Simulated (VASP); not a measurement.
# FeGe (P6/mmm) in VASP: single point with PBE

Aim: the single point of FeGe with PBE.

Program: VASP 6.6.1. These are calculated values, not measurements. Logs are shortened: lines on timing, memory, paths and dates and some standing lists are left out, and cuts for length are marked.

### Step 1. The cell of the first run

Symmetry: P6/mmm, No. 191, hexagonal system. The conventional cell has a = 4.958 Å, b = 4.958 Å, c = 4.058 Å, α = 90.00°, β = 90.00°, γ = 120.00°. Fe (site symmetry mmm) has 4 Fe at 2.48 Å and 6 Ge at 2.48 Å within 3.3 Å. Within 3.3 Å of Ge (site symmetry 6/mmm) lie 6 Fe at 2.48 Å. Ge (site symmetry -6m2) has 6 Fe at 2.48 Å and 3 Ge at 2.86 Å within 3.3 Å.

### Step 2. Single point, PBE

Contents of INCAR:

```
PREC     = Accurate       # precision mode
ENCUT    = 600            # plane-wave cutoff, eV
EDIFF    = 1E-6           # SCF threshold, eV
ISMEAR   = 0              # smearing method
SIGMA    = 0.05           # smearing width, eV
LREAL    = F              # projectors in reciprocal space
LASPH    = T              # aspherical terms in the spheres
NELM     = 120            # most SCF steps
ALGO     = Normal         # electronic algorithm
ISIF     = 2              # what is computed and relaxed
LWAVE    = F              # write WAVECAR
LCHARG   = T              # write CHGCAR
GGA      = PE             # functional
LELF     = T              # ELF
LVHAR    = T            
NBANDS   = 42             # bands
GGA_COMPAT= F
```

Contents of KPOINTS:

```
Automatic mesh
0
Gamma
  10 10 10
```

Contents of POSCAR:

```
FeGe
1.0
    4.9576260674      0.0000000000      0.0000000000
   -2.4788130337      4.2934301168      0.0000000000
    0.0000000000      0.0000000000      4.0582041046
Fe Ge
3 3
Direct
    0.5000000000      0.0000000000      0.0000000000
    0.5000000000      0.5000000000      0.0000000000
    0.0000000000      0.5000000000      0.0000000000
    0.0000000000      0.0000000000      0.0000000000
    0.3333333333      0.6666666667      0.5000000000
    0.6666666667      0.3333333333      0.5000000000
```

Potentials or basis: VASP PAW PBE potentials, release 64 (Fe, Ge_d).

Run with:

```sh
cat potpaw_PBE.64/Fe/POTCAR potpaw_PBE.64/Ge_d/POTCAR > POTCAR
mpirun -np 1 vasp_std > vasp.out
```

OUTCAR:

```text
PREC = Accurate
   ENCUT = 600
   EDIFF = 1E-6
   ISMEAR = 0
   LREAL = F
   LASPH = T
   NELM = 120
   ISIF = 2
   GGA = PE

 ion  position               nearest neighbor table
   1  0.500  0.000  0.000-   2 2.48   3 2.48   2 2.48   3 2.48   4 2.48   4 2.48   6 2.48   5 2.48
                             6 2.48   5 2.48
   2  0.500  0.500  0.000-   1 2.48   4 2.48   1 2.48   4 2.48   3 2.48   3 2.48   6 2.48   5 2.48
                             6 2.48   5 2.48
   3  0.000  0.500  0.000-   1 2.48   4 2.48   4 2.48   1 2.48   2 2.48   2 2.48   6 2.48   5 2.48
                             6 2.48   5 2.48
   4  0.000  0.000  0.000-   2 2.48   3 2.48   3 2.48   2 2.48   1 2.48   1 2.48
   5  0.333  0.667  0.500-   1 2.48   1 2.48   3 2.48   3 2.48   2 2.48   2 2.48   6 2.86   6 2.86
                             6 2.86
   6  0.667  0.333  0.500-   1 2.48   1 2.48   3 2.48   3 2.48   2 2.48   2 2.48   5 2.86   5 2.86
                             5 2.86

  LATTYP: Found a hexagonal cell.
 ALAT       =     4.9576260674
 C/A-ratio  =     0.8185780955

  Lattice vectors:

 A1 = (   4.9576260674,   0.0000000000,   0.0000000000)
 A2 = (  -2.4788130337,   4.2934301168,   0.0000000000)
 A3 = (   0.0000000000,   0.0000000000,   4.0582041046)

Analysis of symmetry for initial positions (statically):
=====================================================================
 Subroutine PRICEL returns:
 Original cell was already a primitive cell.

 Routine SETGRP: Setting up the symmetry group for a
 hexagonal supercell.

 Subroutine GETGRP returns: Found 24 space group operations
 (whereof 24 operations were pure point group operations)
 out of a pool of 24 trial point group operations.

The static configuration has the point symmetry D_6h.

Analysis of symmetry for dynamics (positions and initial velocities):
=====================================================================
 Subroutine PRICEL returns:
 Original cell was already a primitive cell.

 Routine SETGRP: Setting up the symmetry group for a
 hexagonal supercell.

 Subroutine GETGRP returns: Found 24 space group operations
 (whereof 24 operations were pure point group operations)
 out of a pool of 24 trial point group operations.

The dynamic configuration has the point symmetry D_6h.

 Subroutine INISYM returns: Found 24 space group operations
 (whereof 24 operations are pure point group operations),
 and found     1 'primitive' translations

----------------------------------------------------------------------------------------

                                     Primitive cell

  volume of cell :      86.3798

  direct lattice vectors                    reciprocal lattice vectors
     4.957626067  0.000000000  0.000000000     0.201709444  0.116457002  0.000000000
    -2.478813034  4.293430117  0.000000000     0.000000000  0.232914004  0.000000000
     0.000000000  0.000000000  4.058204105     0.000000000  0.000000000  0.246414417

  length of vectors
     4.957626067  4.957626067  4.058204105     0.232914004  0.232914004  0.246414417

  position of ions in fractional coordinates (direct lattice)
     0.500000000  0.000000000  0.000000000
     0.500000000  0.500000000  0.000000000
     0.000000000  0.500000000  0.000000000
     0.000000000  0.000000000  0.000000000
     0.333333333  0.666666667  0.500000000
     0.666666667  0.333333333  0.500000000

  ion indices of the primitive-cell ions
   primitive index   ion index
                 1           1
                 2           2
                 3           3
                 4           4
                 5           5
                 6           6

----------------------------------------------------------------------------------------

 KPOINTS: Automatic mesh

Automatic generation of k-mesh.
 Grid dimensions read from file:
 generate k-points for:   10   10   10

 Generating k-lattice:

  Cartesian coordinates                     Fractional coordinates (reciprocal lattice)
     0.020170944  0.011645700  0.000000000     0.100000000  0.000000000  0.000000000
     0.000000000  0.023291400  0.000000000     0.000000000  0.100000000  0.000000000
     0.000000000  0.000000000  0.024641442     0.000000000  0.000000000  0.100000000

  Length of vectors
     0.023291400  0.023291400  0.024641442

  Shift w.r.t. Gamma in fractional coordinates (k-lattice)
     0.000000000  0.000000000  0.000000000

 Subroutine IBZKPT returns following result:
 ===========================================

 Found     84 irreducible k-points:

 Following reciprocal coordinates:
            Coordinates               Weight
  0.000000  0.000000  0.000000      1.000000
  0.100000 -0.000000  0.000000      6.000000
  0.200000 -0.000000  0.000000      6.000000
  0.300000  0.000000  0.000000      6.000000
  0.400000  0.000000  0.000000      6.000000
  0.500000  0.000000  0.000000      3.000000
[... 16 lines left out ...]
  0.300000  0.100000  0.100000     24.000000
  0.400000  0.100000  0.100000     24.000000
 [... further k-points ...]
   k-points           NKPTS =     84   k-points in BZ     NKDIM =     84   number of bands    NBANDS=     42
   number of dos      NEDOS =    301   number of ions     NIONS =      6
   total plane-waves  NPLWV =  51200
   dimension x,y,z NGX =    40 NGY =   40 NGZ =   32
   dimension x,y,z NGXF=    80 NGYF=   80 NGZF=   64
   ions per type =               3   3
   NGX,Y,Z   is equivalent  to a cutoff of  13.41, 13.41, 13.11 a.u.
   NGXF,Y,Z  is equivalent  to a cutoff of  26.83, 26.83, 26.22 a.u.
 SYSTEM =  unknown system
   PREC   = accura    normal or accurate (medium, high low for compatibility)
   ISTART =      0    job   : 0-new  1-cont  2-samecut
   ICHARG =      2    charge: 1-file 2-atom 10-const
   ISPIN  =      1    spin polarized calculation?
   LNONCOLLINEAR =      F non collinear calculations
   LSORBIT =      F    spin-orbit coupling
   LASPH  =      T    aspherical Exc in radial PAW
   ENCUT  =  600.0 eV  44.10 Ry    6.64 a.u.   9.90  9.90  8.11*2*pi/ulx,y,z
   NELM   =    120;   NELMIN=  2; NELMDL= -5     # of ELM steps
   EDIFF  = 0.1E-05   stopping-criterion for ELM
   LREAL  =      F    real-space projection
   EDIFFG = 0.1E-04   stopping-criterion for IOM
   NSW    =      0    number of steps for IOM
   IBRION =     -1    ionic relax: 0-MD 1-quasi-New 2-CG
   NFREE  =      0    steps in history (QN), initial steepest desc. (CG)
   ISIF   =      2    stress and relaxation
   ISYM   =      2    0-nonsym 1-usesym 2-fastsym
   POTIM  = 0.5000    time-step for ionic-motion
   TEBEG  =    0.0;   TEEND  =   0.0 temperature during run
   PSTRESS=    0.0 pullay stress
   NELECT =      66.0000    total number of electrons
   NUPDOWN=      -1.0000    fix difference up-down
   EMIN   =  10.00;   EMAX   =-10.00  energy-range for DOS
   EFERMI =   0.00;   METHOD = LEGACY
   ISMEAR =     0;   SIGMA  =   0.05  broadening in eV -4-tet -1-fermi 0-gaus
   EFERMI_NEDOS =   21; number of points for ismear=-14 and -15
   IALGO  =     38    algorithm
   IMIX   =      4    mixing-type and parameters
     AMIX     =   0.40;   BMIX     =  1.00
     AMIX_MAG =   1.60;   BMIX_MAG =  1.00
  volume/ion in A,a.u.               =      14.40        97.15
  Fermi-wavevector in a.u.,A,eV,Ry     =   1.496645  2.828249 30.476318  2.239946
  Thomas-Fermi vector in A             =   2.608635
   LORBIT       =      0    0 simple, 1 ext, 2 COOP (PROOUT), +10 PAW based schemes
   GGA     = PE    functional components
   LHFCALC =     F    Hartree Fock is set to
   AEXX    =    0.0000 exact exchange contribution
   IVDW    =     0    specifies the selected vdW correction
   LEPSILON=     F    determine dielectric tensor
   LRPA    =     F    only Hartree local field effects (RPA)
 non-spin polarized calculation
 Gauss-broadening in eV      SIGMA  =   0.05
  energy-cutoff  :      600.00
  volume of cell :       86.38
 maximum number of plane-waves:      2916
 NGX is ok and might be reduce to    40
   NGX = 19   NGY = 19   NGZ = 17

 number of electron      65.9999964 magnetization

 Free energy of the ion-electron system (eV)
  ---------------------------------------------------
  ext. energy  EPLUGINS =         0.00000000
  ---------------------------------------------------
  free energy    TOTEN  =       -38.29780297 eV

  energy without entropy =      -38.27277626  energy(sigma->0) =      -38.28528962

 E-fermi :   6.7533     XC(G=0): -12.0820

 val. band max:        6.7521904228   @ k =   0.3000   0.1000   0.0000
 cond. band min:       6.7574583714   @ k =   0.1000   0.1000   0.0000
 fundamental gap:      0.0052679486
 Fermi energy:         6.7533168979

 k-point     1 :       0.0000    0.0000    0.0000
  band No.  band energies     occupation
      1     -18.0357      2.00000
      2     -17.9542      2.00000
      3     -17.9542      2.00000
      4     -17.8569      2.00000
      5     -17.8569      2.00000
      6     -17.8120      2.00000
[... 34 lines left out ...]
     41      11.3185      0.00000
     42      11.3185      0.00000

 k-point     2 :       0.1000   -0.0000    0.0000
  band No.  band energies     occupation
      1     -18.0354      2.00000
      2     -17.9542      2.00000
      3     -17.9541      2.00000
      4     -17.8600      2.00000
      5     -17.8582      2.00000
      6     -17.8131      2.00000
[... 34 lines left out ...]
     41      11.0639      0.00000
     42      11.3719      0.00000

 k-point     3 :       0.2000   -0.0000    0.0000
  band No.  band energies     occupation
      1     -18.0346      2.00000
      2     -17.9543      2.00000
      3     -17.9538      2.00000
      4     -17.8666      2.00000
      5     -17.8618      2.00000
      6     -17.8145      2.00000
[... 897 lines left out ...]
      4     -17.8795      2.00000
      5     -17.8633      2.00000
      6     -17.8190      2.00000
[... 34 lines left out ...]
     41      10.5266      0.00000
     42      11.6414      0.00000

 k-point    24 :       0.4000    0.1000    0.1000
  band No.  band energies     occupation
      1     -18.0322      2.00000
      2     -17.9544      2.00000
      3     -17.9530      2.00000
      4     -17.8831      2.00000
      5     -17.8646      2.00000
      6     -17.8195      2.00000
[... 34 lines left out ...]
     41      11.0321      0.00000
     42      11.6543      0.00000

 [... further k-points ...]

------------------------ aborting loop because EDIFF is reached ----------------------------------------

  FORCE on cell =-STRESS in cart. coord.  units (eV):
  Direction    XX          YY          ZZ          XY          YZ          ZX
  --------------------------------------------------------------------------------------
  -------------------------------------------------------------------------------------
  Total        0.1039083      0.1039083     -4.7177263      0.0000000      0.0000000      0.0000000
  in kB        1.9272984      1.9272984    -87.5046792      0.0000000      0.0000000      0.0000000
  external PRESSURE =     -27.8833608 kB  Pullay stress =       0.0000000 kB

 VOLUME and BASIS-vectors are now :
 -----------------------------------------------------------------------------
  energy-cutoff  :      600.00
  volume of cell :       86.38
      direct lattice vectors                 reciprocal lattice vectors
     4.957626067  0.000000000  0.000000000     0.201709444  0.116457002  0.000000000
    -2.478813034  4.293430117  0.000000000     0.000000000  0.232914004  0.000000000
     0.000000000  0.000000000  4.058204105     0.000000000  0.000000000  0.246414417

 POSITION                                       TOTAL-FORCE (eV/Angst)
 -----------------------------------------------------------------------------------
      2.47881      0.00000      0.00000        -0.000000      0.000000      0.000000
      1.23941      2.14672      0.00000        -0.000000      0.000000      0.000000
     -1.23941      2.14672      0.00000        -0.000000      0.000000      0.000000
      0.00000      0.00000      0.00000        -0.000000      0.000000      0.000000
     -0.00000      2.86229      2.02910         0.000000      0.000000     -0.000000
      2.47881      1.43114      2.02910        -0.000000      0.000000      0.000000
 -----------------------------------------------------------------------------------
    total drift:                               -0.000000      0.000000     -0.000000

  FREE ENERGIE OF THE ION-ELECTRON SYSTEM (eV)
  ---------------------------------------------------
  free  energy   TOTEN  =       -38.2978029733 eV

  energy  without entropy=      -38.2727762569  energy(sigma->0) =      -38.28528962
```

Run time: 5.4 min. Hardware: 1 thread of Oxide Virtual Turin-like, shared host; peak memory 0.39 GiB.

What came out:

```
Free energy            : -38.2978 eV
Pressure               : -2.8 GPa
Band gap on the k mesh : zero (bands 33 and 34 overlap by 0.57 eV)
```

Stress tensor (GPa, compression positive):
```
 0.19  0.00  0.00
 0.00  0.19  0.00
 0.00  0.00 -8.75
```

Caveat: the stress differs along the axes, from -9 to 0 GPa; the run has no spin polarisation. Spin polarisation is off, so any magnetic state and its effect on volume and gap are missing.
